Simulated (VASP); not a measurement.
# Pt (C2/m) in VASP: a series of runs

The runs below take Pt through single point, with PBE.

All numbers are computed with VASP 6.6.1; they aren't measurements. Logs are shortened: lines on timing, memory, paths and dates and some standing lists are left out, and cuts for length are marked.

## 1. The cell of the first run

It takes space group C2/m (No. 12, monoclinic). Conventional cell: a = 4.862 Å, b = 2.807 Å, c = 4.862 Å, α = 90.00°, β = 109.47°, γ = 90.00°. Pt (site symmetry m) has 12 Pt at 2.69 to 2.93 Å within 3.5 Å.

## 2. Single point, PBE (atoms displaced along a vibrational mode)

Contents of INCAR:

```
SYSTEM = Pt
PREC = Accurate ; ENCUT = 500
EDIFF = 1E-6 ; ISMEAR = 0
SIGMA = 0.15 ; LREAL = .False.
LASPH = .True. ; NELM = 120
ALGO = Normal ; ISIF = 2
LWAVE = .False. ; LCHARG = .False.
GGA = PE ; NBANDS = 17
GGA_COMPAT = .False.
```

Contents of KPOINTS:

```
regular mesh
0
Gamma
  24 24 24
  0 0 0
```

Contents of POSCAR:

```
Pt
1.0
    0.0000000000     -1.9850550544     -1.9850550544
   -1.9850550544      0.0000000000     -1.9850550544
    1.9850550544      1.9850550544     -3.9701101089
Pt
2
Direct
    0.5215943988      0.5215943988      0.5000000000
   -0.0215943988     -0.0215943988      0.0000000000
```

Potentials or basis: VASP PAW PBE potentials, release 64 (Pt).

Run with:

```bash
$ cat potpaw_PBE.64/Pt/POTCAR > POTCAR
$ mpirun -np 1 vasp_std > vasp.out
```

OUTCAR:

```text
SYSTEM = Pt
   PREC = Accurate
   ENCUT = 500
   EDIFF = 1E-6
   ISMEAR = 0
   LREAL = .False.
   LASPH = .True.
   NELM = 120
   ISIF = 2
   GGA = PE

 ion  position               nearest neighbor table
   1  0.522  0.522  0.500-   2 2.69   2 2.75   2 2.75   2 2.87   2 2.87   2 2.93
   2  0.978  0.978  0.000-   1 2.69   1 2.75   1 2.75   1 2.87   1 2.87   1 2.93

  LATTYP: Found a trigonal (rhomboedric) cell.
 ALAT       =     4.8623719947
 COS(alpha) =     0.8333333333

  Lattice vectors:

 A1 = (   1.9850550544,   3.9701101088,  -1.9850550545)
 A2 = (   3.9701101088,   1.9850550544,  -1.9850550545)
 A3 = (   1.9850550544,   1.9850550544,  -3.9701101089)

Analysis of symmetry for initial positions (statically):
=====================================================================
 Subroutine PRICEL returns:
 Original cell was already a primitive cell.

 Routine SETGRP: Setting up the symmetry group for a
 trigonal (rhombohedral) supercell.

 Subroutine GETGRP returns: Found  4 space group operations
 (whereof  2 operations were pure point group operations)
 out of a pool of 12 trial point group operations.

The static configuration has the point symmetry C_1h.
 The point group associated with its full space group is C_2h.

Analysis of symmetry for dynamics (positions and initial velocities):
=====================================================================
 Subroutine PRICEL returns:
 Original cell was already a primitive cell.

 Routine SETGRP: Setting up the symmetry group for a
 trigonal (rhombohedral) supercell.

 Subroutine GETGRP returns: Found  4 space group operations
 (whereof  2 operations were pure point group operations)
 out of a pool of 12 trial point group operations.

The dynamic configuration has the point symmetry C_1h.
 The point group associated with its full space group is C_2h.

 Subroutine INISYM returns: Found  4 space group operations
 (whereof  2 operations are pure point group operations),
 and found     1 'primitive' translations

----------------------------------------------------------------------------------------

                                     Primitive cell

  volume of cell :      31.2880

  direct lattice vectors                    reciprocal lattice vectors
     0.000000000 -1.985055054 -1.985055054     0.125941091 -0.377823274 -0.125941091
    -1.985055054  0.000000000 -1.985055054    -0.377823274  0.125941091 -0.125941091
     1.985055054  1.985055054 -3.970110109     0.125941091  0.125941091 -0.125941091

  length of vectors
     2.807291780  2.807291780  4.862371995     0.417699346  0.417699346  0.218136369

  position of ions in fractional coordinates (direct lattice)
     0.521594399  0.521594399  0.500000000
     0.978405601  0.978405601  0.000000000

  ion indices of the primitive-cell ions
   primitive index   ion index
                 1           1
                 2           2

----------------------------------------------------------------------------------------

 KPOINTS: regular mesh

Automatic generation of k-mesh.
 Grid dimensions read from file:
 generate k-points for:   24   24   24

 Generating k-lattice:

  Cartesian coordinates                     Fractional coordinates (reciprocal lattice)
     0.005247545 -0.015742636 -0.005247545     0.041666667  0.000000000  0.000000000
    -0.015742636  0.005247545 -0.005247545     0.000000000  0.041666667  0.000000000
     0.005247545  0.005247545 -0.005247545     0.000000000  0.000000000  0.041666667

  Length of vectors
     0.017404139  0.017404139  0.009089015

  Shift w.r.t. Gamma in fractional coordinates (k-lattice)
     0.000000000  0.000000000  0.000000000

 Subroutine IBZKPT returns following result:
 ===========================================

 Found   3614 irreducible k-points:

 Following reciprocal coordinates:
            Coordinates               Weight
  0.000000  0.000000  0.000000      1.000000
  0.041667  0.000000  0.000000      4.000000
 -0.041667 -0.041667 -0.041667      2.000000
  0.083333  0.000000  0.000000      4.000000
 -0.083333 -0.083333 -0.083333      2.000000
  0.125000  0.000000  0.000000      4.000000
[... 16 lines left out ...]
 -0.458333 -0.458333 -0.458333      2.000000
  0.500000  0.000000  0.000000      2.000000
 [... further k-points ...]
   k-points           NKPTS =   3614   k-points in BZ     NKDIM =   3614   number of bands    NBANDS=     17
   number of dos      NEDOS =    301   number of ions     NIONS =      2
   total plane-waves  NPLWV =  14400
   dimension x,y,z NGX =    20 NGY =   20 NGZ =   36
   dimension x,y,z NGXF=    40 NGYF=   40 NGZF=   72
   ions per type =               2
   NGX,Y,Z   is equivalent  to a cutoff of  11.84, 11.84, 12.31 a.u.
   NGXF,Y,Z  is equivalent  to a cutoff of  23.69, 23.69, 24.62 a.u.
 SYSTEM =  Pt
   PREC   = accura    normal or accurate (medium, high low for compatibility)
   ISTART =      0    job   : 0-new  1-cont  2-samecut
   ICHARG =      2    charge: 1-file 2-atom 10-const
   ISPIN  =      1    spin polarized calculation?
   LNONCOLLINEAR =      F non collinear calculations
   LSORBIT =      F    spin-orbit coupling
   LASPH  =      T    aspherical Exc in radial PAW
   ENCUT  =  500.0 eV  36.75 Ry    6.06 a.u.   5.12  5.12  8.87*2*pi/ulx,y,z
   NELM   =    120;   NELMIN=  2; NELMDL= -5     # of ELM steps
   EDIFF  = 0.1E-05   stopping-criterion for ELM
   LREAL  =      F    real-space projection
   EDIFFG = 0.1E-04   stopping-criterion for IOM
   NSW    =      0    number of steps for IOM
   IBRION =     -1    ionic relax: 0-MD 1-quasi-New 2-CG
   NFREE  =      0    steps in history (QN), initial steepest desc. (CG)
   ISIF   =      2    stress and relaxation
   ISYM   =      2    0-nonsym 1-usesym 2-fastsym
   POTIM  = 0.5000    time-step for ionic-motion
   TEBEG  =    0.0;   TEEND  =   0.0 temperature during run
   PSTRESS=    0.0 pullay stress
   NELECT =      20.0000    total number of electrons
   NUPDOWN=      -1.0000    fix difference up-down
   EMIN   =  10.00;   EMAX   =-10.00  energy-range for DOS
   EFERMI =   0.00;   METHOD = LEGACY
   ISMEAR =     0;   SIGMA  =   0.15  broadening in eV -4-tet -1-fermi 0-gaus
   EFERMI_NEDOS =   21; number of points for ismear=-14 and -15
   IALGO  =     38    algorithm
   IMIX   =      4    mixing-type and parameters
     AMIX     =   0.40;   BMIX     =  1.00
     AMIX_MAG =   1.60;   BMIX_MAG =  1.00
  volume/ion in A,a.u.               =      15.64       105.57
  Fermi-wavevector in a.u.,A,eV,Ry     =   1.410238  2.664963 27.058858  1.988770
  Thomas-Fermi vector in A             =   2.532212
   LORBIT       =      0    0 simple, 1 ext, 2 COOP (PROOUT), +10 PAW based schemes
   GGA     = PE    functional components
   LHFCALC =     F    Hartree Fock is set to
   AEXX    =    0.0000 exact exchange contribution
   IVDW    =     0    specifies the selected vdW correction
   LEPSILON=     F    determine dielectric tensor
   LRPA    =     F    only Hartree local field effects (RPA)
 non-spin polarized calculation
 Gauss-broadening in eV      SIGMA  =   0.15
  energy-cutoff  :      500.00
  volume of cell :       31.29
 maximum number of plane-waves:       814
   NGX = 11   NGY = 11   NGZ = 17

 number of electron      20.0000001 magnetization

 Free energy of the ion-electron system (eV)
  ---------------------------------------------------
  ext. energy  EPLUGINS =         0.00000000
  ---------------------------------------------------
  free energy    TOTEN  =       -12.16133815 eV

  energy without entropy =      -12.11621546  energy(sigma->0) =      -12.13877680

 E-fermi :  10.5685     XC(G=0): -13.2683

 val. band max:       10.5684338468   @ k =  -0.4167   0.0000   0.2917
 cond. band min:      10.5685061492   @ k =  -0.4167   0.1250   0.2917
 fundamental gap:      0.0000723024
 Fermi energy:        10.5684582602

 k-point     1 :       0.0000    0.0000    0.0000
  band No.  band energies     occupation
      1       0.7664      2.00000
      2       3.6477      2.00000
      3       6.9050      2.00000
      4       6.9574      2.00000
      5       7.0066      2.00000
      6       7.0472      2.00000
[... 9 lines left out ...]
     16      29.4479      0.00000
     17      29.6628      0.00000

 k-point     2 :       0.0417    0.0000    0.0000
  band No.  band energies     occupation
      1       0.8286      2.00000
      2       3.7016      2.00000
      3       6.9135      2.00000
      4       6.9351      2.00000
      5       7.0152      2.00000
      6       7.0473      2.00000
[... 9 lines left out ...]
     16      29.1968      0.00000
     17      29.4769      0.00000

 k-point     3 :      -0.0417   -0.0417   -0.0417
  band No.  band energies     occupation
      1       0.8284      2.00000
      2       3.7017      2.00000
      3       6.9052      2.00000
      4       6.9716      2.00000
      5       6.9985      2.00000
      6       7.0732      2.00000
[... 9 lines left out ...]
     16      29.3568      0.00000
     17      29.4137      0.00000

 k-point     4 :       0.0833    0.0000    0.0000
  band No.  band energies     occupation
      1       1.0129      2.00000
      2       3.8596      2.00000
      3       6.7975      2.00000
      4       6.9045      2.00000
      5       7.0208      2.00000
      6       7.1650      2.00000
[... 9 lines left out ...]
     16      28.5459      0.00000
     17      28.9050      0.00000
[... 343 lines left out ...]
      1       4.5337      2.00000
      2       4.7412      2.00000
      3       5.6137      2.00000
      4       5.9038      2.00000
      5       6.9320      2.00000
      6       7.2564      2.00000
[... 9 lines left out ...]
     16      25.1013      0.00000
     17      25.5486      0.00000

 k-point    23 :      -0.4583   -0.4583   -0.4583
  band No.  band energies     occupation
      1       4.4530      2.00000
      2       4.7856      2.00000
      3       5.4578      2.00000
      4       5.9466      2.00000
      5       7.2440      2.00000
      6       7.5502      2.00000
[... 9 lines left out ...]
     16      25.8749      0.00000
     17      25.9961      0.00000

 k-point    24 :       0.5000    0.0000    0.0000
  band No.  band energies     occupation
      1       4.5760      2.00000
      2       4.7031      2.00000
      3       5.5961      2.00000
      4       5.8961      2.00000
      5       7.0214      2.00000
      6       7.2056      2.00000
[... 9 lines left out ...]
     16      24.9293      0.00000
     17      25.3310      0.00000

 [... further k-points ...]

------------------------ aborting loop because EDIFF is reached ----------------------------------------

  FORCE on cell =-STRESS in cart. coord.  units (eV):
  Direction    XX          YY          ZZ          XY          YZ          ZX
  --------------------------------------------------------------------------------------
  -------------------------------------------------------------------------------------
  Total        0.2289941      0.2289941     -0.0521491      0.3549637     -0.1852959     -0.1852961
  in kB       11.7261971     11.7261971     -2.6704208     18.1767764     -9.4885262     -9.4885378
  external PRESSURE =       6.9273245 kB  Pullay stress =       0.0000000 kB

 VOLUME and BASIS-vectors are now :
 -----------------------------------------------------------------------------
  energy-cutoff  :      500.00
  volume of cell :       31.29
      direct lattice vectors                 reciprocal lattice vectors
     0.000000000 -1.985055054 -1.985055054     0.125941091 -0.377823274 -0.125941091
    -1.985055054  0.000000000 -1.985055054    -0.377823274  0.125941091 -0.125941091
     1.985055054  1.985055054 -3.970110109     0.125941091  0.125941091 -0.125941091

 POSITION                                       TOTAL-FORCE (eV/Angst)
 -----------------------------------------------------------------------------------
     -0.04287     -0.04287     -4.05584         0.225432      0.225432      0.383800
     -1.94219     -1.94219     -3.88438        -0.225432     -0.225432     -0.383800
 -----------------------------------------------------------------------------------
    total drift:                               -0.000000     -0.000000      0.000000

  FREE ENERGIE OF THE ION-ELECTRON SYSTEM (eV)
  ---------------------------------------------------
  free  energy   TOTEN  =       -12.1613381514 eV

  energy  without entropy=      -12.1162154567  energy(sigma->0) =      -12.13877680
```

Wall time 8.2 min (1 thread of Intel Xeon 6975P-C (Granite Rapids), shared host); peak memory 1.4 GiB.

What came out:

| Quantity | Value |
| --- | --- |
| Free energy | -12.1613 eV |
| Pressure | 0.7 GPa |
| Largest force | 0.499 eV/Å |
| Band gap on the k mesh | zero (bands 10 and 11 overlap by 1.56 eV) |

Forces on the atoms (eV/Å):
```
Pt   0.225  0.225  0.384
Pt  -0.225 -0.225 -0.384
```

Levels at points of the mesh, in eV from the Fermi level:
```
           k point  band 6  band 7  band 8  band 9  band 10  band 11  band 12  band 13  band 14  band 15
(0.00, 0.00, 0.00)   -3.52   -3.48   -1.58   -1.57    -0.31    -0.13    -0.03     5.60    14.43    14.93
(0.50, 0.00, 0.00)   -3.36   -1.87   -1.77    0.10     0.22     2.72     3.17     6.84     7.67    13.10
(0.50, 0.50, 0.50)   -3.04   -2.20   -1.93    0.04     0.29     2.49     3.38     6.44     8.08    12.47
(0.50, 0.50, 0.00)   -0.67   -0.17    0.04    0.05     0.43     0.82     2.13     5.43     8.35    11.29
(0.00, 0.50, 0.50)   -0.43   -0.12   -0.05    0.07     0.37     0.60     1.94     5.51     8.46    11.33
(0.00, 0.00, 0.50)   -3.15   -3.09   -2.98   -1.84    -1.74    -0.85    -0.82    13.11    13.12    16.04
```

Caveat: the cell differs from its parent crystal (atoms displaced along a vibrational mode); spin-orbit coupling is left out, which moves the levels of the heavy elements.

## 3. Single point, PBE (atoms displaced along a vibrational mode)

Contents of INCAR:

```
SYSTEM = Pt
  PREC = Accurate
  ENCUT = 500
  EDIFF = 1E-6
  ISMEAR = 0
  SIGMA = 0.15
  LREAL = .FALSE.
  LASPH = .TRUE.
  NELM = 120
  ALGO = Normal
  ISIF = 2
  LWAVE = .FALSE.
  LCHARG = .FALSE.
  GGA = PE
  NBANDS = 17
  GGA_COMPAT = .FALSE.
```

Contents of KPOINTS:

```
regular mesh
0
G
  24 24 24
  0 0 0
```

Contents of POSCAR:

```
Pt
1.0
    0.0000000000     -1.9850550544     -1.9850550544
   -1.9850550544      0.0000000000     -1.9850550544
    1.9850550544      1.9850550544     -3.9701101089
Pt
2
Direct
    0.5185094847      0.5185094847      0.5000000000
   -0.0185094847     -0.0185094847      0.0000000000
```

Potentials or basis: VASP PAW PBE potentials, release 64 (Pt).

Run with:

```bash
$ cat potpaw_PBE.64/Pt/POTCAR > POTCAR
$ mpirun -np 1 vasp_std > vasp.out
```

OUTCAR:

```text
SYSTEM = Pt
   PREC = Accurate
   ENCUT = 500
   EDIFF = 1E-6
   ISMEAR = 0
   LREAL = .FALSE.
   LASPH = .TRUE.
   NELM = 120
   ISIF = 2
   GGA = PE

 ion  position               nearest neighbor table
   1  0.519  0.519  0.500-   2 2.71   2 2.76   2 2.76   2 2.86   2 2.86   2 2.91
   2  0.981  0.981  0.000-   1 2.71   1 2.76   1 2.76   1 2.86   1 2.86   1 2.91

  LATTYP: Found a trigonal (rhomboedric) cell.
 ALAT       =     4.8623719947
 COS(alpha) =     0.8333333333

  Lattice vectors:

 A1 = (   1.9850550544,   3.9701101088,  -1.9850550545)
[... 669 lines left out ...]

  FORCE on cell =-STRESS in cart. coord.  units (eV):
  Direction    XX          YY          ZZ          XY          YZ          ZX
  --------------------------------------------------------------------------------------
  -------------------------------------------------------------------------------------
  Total        0.1539985      0.1539985     -0.0620430      0.2649951     -0.1363318     -0.1363319
  in kB        7.8858680      7.8858680     -3.1770635     13.5697157     -6.9812013     -6.9812078
  external PRESSURE =       4.1982242 kB  Pullay stress =       0.0000000 kB

 VOLUME and BASIS-vectors are now :
 -----------------------------------------------------------------------------
  energy-cutoff  :      500.00
  volume of cell :       31.29
      direct lattice vectors                 reciprocal lattice vectors
     0.000000000 -1.985055054 -1.985055054     0.125941091 -0.377823274 -0.125941091
    -1.985055054  0.000000000 -1.985055054    -0.377823274  0.125941091 -0.125941091
     1.985055054  1.985055054 -3.970110109     0.125941091  0.125941091 -0.125941091

 POSITION                                       TOTAL-FORCE (eV/Angst)
 -----------------------------------------------------------------------------------
     -0.03674     -0.03674     -4.04359         0.197318      0.197318      0.351731
     -1.94831     -1.94831     -3.89663        -0.197318     -0.197318     -0.351731
 -----------------------------------------------------------------------------------
    total drift:                               -0.000000      0.000000     -0.000000

  FREE ENERGIE OF THE ION-ELECTRON SYSTEM (eV)
  ---------------------------------------------------
  free  energy   TOTEN  =       -12.1755472543 eV

  energy  without entropy=      -12.1301667740  energy(sigma->0) =      -12.15285701
```

It took 21 min on 1 thread of Oxide Virtual Turin-like, shared host; peak memory 1.4 GiB.

What came out:

* Free energy: -12.1755 eV
* Pressure: 0.4 GPa
* Largest force: 0.449 eV/Å
* Band gap on the k mesh: zero (bands 10 and 11 overlap by 1.65 eV)

Forces in eV/Å, atoms in the order of the input:
```
Pt   0.197  0.197  0.352
Pt  -0.197 -0.197 -0.352
```

Levels at points of the mesh, in eV from the Fermi level:
| k point | band 6 | band 7 | band 8 | band 9 | band 10 | band 11 | band 12 | band 13 | band 14 | band 15 |
| --- | --- | --- | --- | --- | --- | --- | --- | --- | --- | --- |
| (0.00, 0.00, 0.00) | -3.53 | -3.50 | -1.57 | -1.56 | -0.31 | -0.09 | -0.01 | 5.59 | 14.40 | 14.89 |
| (0.50, 0.00, 0.00) | -3.35 | -1.92 | -1.83 | 0.11 | 0.21 | 2.75 | 3.14 | 6.89 | 7.60 | 13.20 |
| (0.50, 0.50, 0.50) | -3.10 | -2.18 | -1.95 | 0.05 | 0.27 | 2.56 | 3.32 | 6.55 | 7.96 | 12.65 |
| (0.50, 0.50, 0.00) | -0.60 | -0.12 | 0.03 | 0.05 | 0.44 | 0.75 | 2.07 | 5.47 | 8.39 | 11.29 |
| (0.00, 0.50, 0.50) | -0.40 | -0.09 | -0.03 | 0.06 | 0.39 | 0.56 | 1.92 | 5.53 | 8.47 | 11.32 |
| (0.00, 0.00, 0.50) | -3.18 | -3.10 | -3.01 | -1.78 | -1.71 | -0.93 | -0.90 | 13.11 | 13.11 | 16.11 |

Caveat: the cell differs from its parent crystal (atoms displaced along a vibrational mode); spin-orbit coupling is left out, which moves the levels of the heavy elements.
